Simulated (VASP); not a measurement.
Runs of VASP 6.6.1 on AlN (CsCl type). The structure is that of space group Pm-3m (No. 221), or close to it. The cells are those of the table. 

```tsv
cell	gap on the mesh (eV)	pressure (GPa)
a = 2.505 Å, 2 atoms	none	31.5
a = 2.561 Å, 2 atoms	none	13.2
a = 2.253 Å, 2 atoms	none	(a)
a = 2.427 Å, 2 atoms	none	67.0
```

Alike in all rows: task single point; level PBE; potentials or basis VASP PAW PBE potentials, release 64 (Al, N); no spin polarisation; k mesh 15 × 15 × 15; smearing fermi-dirac 0.1 eV.

Problem. Estimate the missing entries.

Solution. (a) 210.1.

Caveats: the cell stands under pressure.

A gap of «none» marks levels without a gap at the run's occupations.

Timing: 3 timed runs behind this (PBE single point; inputs of 2 atoms) took 10 to 13 s of wall time each, on one MPI rank of AMD EPYC 7R13 (Zen 3). Launch command: `mpirun -np 1 vasp_std > vasp.out`. The hosts were shared with other jobs.
